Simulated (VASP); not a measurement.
# BeTe (F-43m) in VASP: single point with LDA

Aim: the single point of BeTe with LDA.

Program: VASP 6.6.1. These are calculated values, not measurements. Logs are shortened: lines on timing, memory, paths and dates and some standing lists are left out, and cuts for length are marked.

**1. The cell of the first run**

The structure is cubic, space group F-43m (No. 216). Conventional cell: a = 5.555 Å, b = 5.555 Å, c = 5.555 Å, α = 90.00°, β = 90.00°, γ = 90.00°. Be (site symmetry -43m) has 4 Te at 2.41 Å within 3.2 Å. Within 3.2 Å of Te (site symmetry -43m) lie 4 Be at 2.41 Å.

**2. Single point, LDA**

File INCAR:

```
PREC     = Accurate       # precision mode
ENCUT    = 600            # plane-wave cutoff, eV
EDIFF    = 1E-6           # SCF threshold, eV
ISMEAR   = 0              # smearing method
SIGMA    = 0.02           # smearing width, eV
LREAL    = F              # projectors in reciprocal space
LASPH    = T              # aspherical terms in the spheres
NELM     = 120            # most SCF steps
ALGO     = Normal         # electronic algorithm
ISIF     = 2              # what is computed and relaxed
LWAVE    = F              # write WAVECAR
LCHARG   = T              # write CHGCAR
LELF     = T              # ELF
LVHAR    = T            
NBANDS   = 11             # bands
GGA_COMPAT= F
```

File KPOINTS:

```
regular mesh
0
Gamma
  8 8 8
```

File POSCAR:

```
BeTe
1.0
    0.0000000000      2.7774298705      2.7774298705
    2.7774298705      0.0000000000      2.7774298705
    2.7774298705      2.7774298705      0.0000000000
Be Te
1 1
Direct
    0.0000000000      0.0000000000      0.0000000000
    0.2500000000      0.2500000000      0.2500000000
```

Potentials or basis: VASP PAW LDA potentials, release 64 (Be, Te).

Command:

```
cat potpaw_LDA.64/Be/POTCAR potpaw_LDA.64/Te/POTCAR > POTCAR
mpirun -np 1 vasp_std > vasp.out
```

OUTCAR:

```text
PREC = Accurate
   ENCUT = 600
   EDIFF = 1E-6
   ISMEAR = 0
   LREAL = F
   LASPH = T
   NELM = 120
   ISIF = 2

 ion  position               nearest neighbor table
   1  0.000  0.000  0.000-   2 2.41   2 2.41   2 2.41   2 2.41
   2  0.250  0.250  0.250-   1 2.41   1 2.41   1 2.41   1 2.41

  LATTYP: Found a face centered cubic cell.
 ALAT       =     5.5548597410

  Lattice vectors:

 A1 = (   0.0000000000,   2.7774298705,   2.7774298705)
 A2 = (   2.7774298705,   0.0000000000,   2.7774298705)
 A3 = (   2.7774298705,   2.7774298705,   0.0000000000)

Analysis of symmetry for initial positions (statically):
=====================================================================
 Subroutine PRICEL returns:
 Original cell was already a primitive cell.

 Routine SETGRP: Setting up the symmetry group for a
 face centered cubic supercell.

 Subroutine GETGRP returns: Found 24 space group operations
 (whereof 24 operations were pure point group operations)
 out of a pool of 48 trial point group operations.

The static configuration has the point symmetry T_d .

Analysis of symmetry for dynamics (positions and initial velocities):
=====================================================================
 Subroutine PRICEL returns:
 Original cell was already a primitive cell.

 Routine SETGRP: Setting up the symmetry group for a
 face centered cubic supercell.

 Subroutine GETGRP returns: Found 24 space group operations
 (whereof 24 operations were pure point group operations)
 out of a pool of 48 trial point group operations.

The dynamic configuration has the point symmetry T_d .

 Subroutine INISYM returns: Found 24 space group operations
 (whereof 24 operations are pure point group operations),
 and found     1 'primitive' translations

----------------------------------------------------------------------------------------

                                     Primitive cell

  volume of cell :      42.8508

  direct lattice vectors                    reciprocal lattice vectors
     0.000000000  2.777429870  2.777429870    -0.180022547  0.180022547  0.180022547
     2.777429870  0.000000000  2.777429870     0.180022547 -0.180022547  0.180022547
     2.777429870  2.777429870  0.000000000     0.180022547  0.180022547 -0.180022547

  length of vectors
     3.927878991  3.927878991  3.927878991     0.311808198  0.311808198  0.311808198

  position of ions in fractional coordinates (direct lattice)
     0.000000000  0.000000000  0.000000000
     0.250000000  0.250000000  0.250000000

  ion indices of the primitive-cell ions
   primitive index   ion index
                 1           1
                 2           2

----------------------------------------------------------------------------------------

 KPOINTS: regular mesh

Automatic generation of k-mesh.
 Grid dimensions read from file:
 generate k-points for:    8    8    8

 Generating k-lattice:

  Cartesian coordinates                     Fractional coordinates (reciprocal lattice)
    -0.022502818  0.022502818  0.022502818     0.125000000  0.000000000  0.000000000
     0.022502818 -0.022502818  0.022502818     0.000000000  0.125000000  0.000000000
     0.022502818  0.022502818 -0.022502818     0.000000000  0.000000000  0.125000000

  Length of vectors
     0.038976025  0.038976025  0.038976025

  Shift w.r.t. Gamma in fractional coordinates (k-lattice)
     0.000000000  0.000000000  0.000000000

 Subroutine IBZKPT returns following result:
 ===========================================

 Found     29 irreducible k-points:

 Following reciprocal coordinates:
            Coordinates               Weight
  0.000000  0.000000  0.000000      1.000000
  0.125000  0.000000  0.000000      8.000000
  0.250000  0.000000  0.000000      8.000000
  0.375000  0.000000  0.000000      8.000000
  0.500000  0.000000  0.000000      4.000000
  0.125000  0.125000  0.000000      6.000000
[... 16 lines left out ...]
  0.500000  0.250000  0.125000     48.000000
 -0.375000  0.250000  0.125000     24.000000
 [... further k-points ...]
   k-points           NKPTS =     29   k-points in BZ     NKDIM =     29   number of bands    NBANDS=     11
   number of dos      NEDOS =    301   number of ions     NIONS =      2
   total plane-waves  NPLWV =  32768
   dimension x,y,z NGX =    32 NGY =   32 NGZ =   32
   dimension x,y,z NGXF=    64 NGYF=   64 NGZF=   64
   ions per type =               1   1
   NGX,Y,Z   is equivalent  to a cutoff of  13.54, 13.54, 13.54 a.u.
   NGXF,Y,Z  is equivalent  to a cutoff of  27.09, 27.09, 27.09 a.u.
 SYSTEM =  unknown system
   PREC   = accura    normal or accurate (medium, high low for compatibility)
   ISTART =      0    job   : 0-new  1-cont  2-samecut
   ICHARG =      2    charge: 1-file 2-atom 10-const
   ISPIN  =      1    spin polarized calculation?
   LNONCOLLINEAR =      F non collinear calculations
   LSORBIT =      F    spin-orbit coupling
   LASPH  =      T    aspherical Exc in radial PAW
   ENCUT  =  600.0 eV  44.10 Ry    6.64 a.u.   7.84  7.84  7.84*2*pi/ulx,y,z
   NELM   =    120;   NELMIN=  2; NELMDL= -5     # of ELM steps
   EDIFF  = 0.1E-05   stopping-criterion for ELM
   LREAL  =      F    real-space projection
   EDIFFG = 0.1E-04   stopping-criterion for IOM
   NSW    =      0    number of steps for IOM
   IBRION =     -1    ionic relax: 0-MD 1-quasi-New 2-CG
   NFREE  =      0    steps in history (QN), initial steepest desc. (CG)
   ISIF   =      2    stress and relaxation
   ISYM   =      2    0-nonsym 1-usesym 2-fastsym
   POTIM  = 0.5000    time-step for ionic-motion
   TEBEG  =    0.0;   TEEND  =   0.0 temperature during run
   PSTRESS=    0.0 pullay stress
   NELECT =       8.0000    total number of electrons
   NUPDOWN=      -1.0000    fix difference up-down
   EMIN   =  10.00;   EMAX   =-10.00  energy-range for DOS
   EFERMI =   0.00;   METHOD = LEGACY
   ISMEAR =     0;   SIGMA  =   0.02  broadening in eV -4-tet -1-fermi 0-gaus
   EFERMI_NEDOS =   21; number of points for ismear=-14 and -15
   IALGO  =     38    algorithm
   IMIX   =      4    mixing-type and parameters
     AMIX     =   0.40;   BMIX     =  1.00
     AMIX_MAG =   1.60;   BMIX_MAG =  1.00
  volume/ion in A,a.u.               =      21.43       144.59
  Fermi-wavevector in a.u.,A,eV,Ry     =   0.935661  1.768142 11.911370  0.875461
  Thomas-Fermi vector in A             =   2.062591
   LORBIT       =      0    0 simple, 1 ext, 2 COOP (PROOUT), +10 PAW based schemes
   GGA     = CA    functional components
   LHFCALC =     F    Hartree Fock is set to
   AEXX    =    0.0000 exact exchange contribution
   IVDW    =     0    specifies the selected vdW correction
   LEPSILON=     F    determine dielectric tensor
   LRPA    =     F    only Hartree local field effects (RPA)
 non-spin polarized calculation
 Gauss-broadening in eV      SIGMA  =   0.02
  energy-cutoff  :      600.00
  volume of cell :       42.85
 maximum number of plane-waves:      1459
   NGX = 15   NGY = 15   NGZ = 15

 number of electron       8.0000000 magnetization

 Free energy of the ion-electron system (eV)
  ---------------------------------------------------
  ext. energy  EPLUGINS =         0.00000000
  ---------------------------------------------------
  free energy    TOTEN  =        -8.72656339 eV

  energy without entropy =       -8.72656339  energy(sigma->0) =       -8.72656339

 E-fermi :   5.5139     XC(G=0):  -9.4307

 val. band max:        5.4165409958   @ k =   0.0000   0.0000   0.0000
 cond. band min:       7.1870190667   @ k =   0.5000   0.5000   0.0000
 fundamental gap:      1.7704780708
 Fermi energy:         5.5138621901

 k-point     1 :       0.0000    0.0000    0.0000
  band No.  band energies     occupation
      1      -7.1797      2.00000
      2       5.4165      2.00000
      3       5.4165      2.00000
      4       5.4165      2.00000
      5       8.9660      0.00000
      6       8.9660      0.00000
      7       8.9660      0.00000
      8       9.4465      0.00000
      9      13.6583      0.00000
     10      15.7398      0.00000
     11      15.7398      0.00000

 k-point     2 :       0.1250    0.0000    0.0000
  band No.  band energies     occupation
      1      -7.0240      2.00000
      2       4.0440      2.00000
      3       5.1630      2.00000
      4       5.1630      2.00000
      5       8.9714      0.00000
      6       9.3283      0.00000
      7       9.3283      0.00000
      8      10.7078      0.00000
      9      14.0599      0.00000
     10      14.7245      0.00000
     11      14.7245      0.00000

 k-point     3 :       0.2500    0.0000    0.0000
  band No.  band energies     occupation
      1      -6.5923      2.00000
      2       1.9515      2.00000
      3       4.6970      2.00000
      4       4.6970      2.00000
      5       8.7865      0.00000
      6       9.8728      0.00000
      7       9.8728      0.00000
      8      12.5574      0.00000
      9      14.3927      0.00000
     10      14.4411      0.00000
     11      14.4411      0.00000

 k-point     4 :       0.3750    0.0000    0.0000
  band No.  band energies     occupation
      1      -6.0367      2.00000
      2       0.2892      2.00000
      3       4.3424      2.00000
      4       4.3424      2.00000
      5       8.6359      0.00000
      6       9.9920      0.00000
      7       9.9920      0.00000
      8      13.1247      0.00000
      9      15.2735      0.00000
     10      15.5248      0.00000
     11      15.5248      0.00000
[... 239 lines left out ...]
 k-point    22 :       0.3750    0.2500    0.1250
  band No.  band energies     occupation
      1      -6.2344      2.00000
      2       1.7124      2.00000
      3       3.0302      2.00000
      4       4.1140      2.00000
      5       8.9344      0.00000
      6      10.3862      0.00000
      7      10.7035      0.00000
      8      11.7561      0.00000
      9      14.5680      0.00000
     10      15.9714      0.00000
     11      16.6423      0.00000

 k-point    23 :       0.5000    0.2500    0.1250
  band No.  band energies     occupation
      1      -5.7390      2.00000
      2       0.5954      2.00000
      3       2.4819      2.00000
      4       3.6259      2.00000
      5       9.3940      0.00000
      6      10.1074      0.00000
      7      11.3483      0.00000
      8      12.3885      0.00000
      9      15.2704      0.00000
     10      15.8192      0.00000
     11      17.7110      0.00000

 k-point    24 :      -0.3750    0.2500    0.1250
  band No.  band energies     occupation
      1      -5.4859      2.00000
      2       0.0661      2.00000
      3       2.3765      2.00000
      4       3.3865      2.00000
      5       9.5366      0.00000
      6       9.8190      0.00000
      7      12.1634      0.00000
      8      13.2218      0.00000
      9      13.8914      0.00000
     10      16.9924      0.00000
     11      17.3499      0.00000

 [... further k-points ...]
[... 5 lines left out ...]
  --------------------------------------------------------------------------------------
  -------------------------------------------------------------------------------------
  Total        0.0717711      0.0717711      0.0717711     -0.0000000      0.0000000      0.0000000
  in kB        2.6834945      2.6834945      2.6834945     -0.0000000      0.0000000      0.0000000
  external PRESSURE =       2.6834945 kB  Pullay stress =       0.0000000 kB

 VOLUME and BASIS-vectors are now :
 -----------------------------------------------------------------------------
  energy-cutoff  :      600.00
  volume of cell :       42.85
      direct lattice vectors                 reciprocal lattice vectors
     0.000000000  2.777429870  2.777429870    -0.180022547  0.180022547  0.180022547
     2.777429870  0.000000000  2.777429870     0.180022547 -0.180022547  0.180022547
     2.777429870  2.777429870  0.000000000     0.180022547  0.180022547 -0.180022547

 POSITION                                       TOTAL-FORCE (eV/Angst)
 -----------------------------------------------------------------------------------
      0.00000      0.00000      0.00000        -0.000000     -0.000000     -0.000000
      1.38871      1.38871      1.38871         0.000000      0.000000      0.000000
 -----------------------------------------------------------------------------------
    total drift:                                0.000000      0.000000      0.000000

  FREE ENERGIE OF THE ION-ELECTRON SYSTEM (eV)
  ---------------------------------------------------
  free  energy   TOTEN  =        -8.7265633860 eV

  energy  without entropy=       -8.7265633860  energy(sigma->0) =       -8.72656339
```

Run time: 12 s. Hardware: 1 thread of Intel Xeon 8259CL, shared host; peak memory 0.16 GiB.

What came out:

```
Free energy            : -8.7266 eV
Pressure               : 0.3 GPa
Band gap on the k mesh : 1.77 eV (least direct gap 3.55 eV)
```

Caveat: spin-orbit coupling is left out, which moves the levels of the heavy elements.
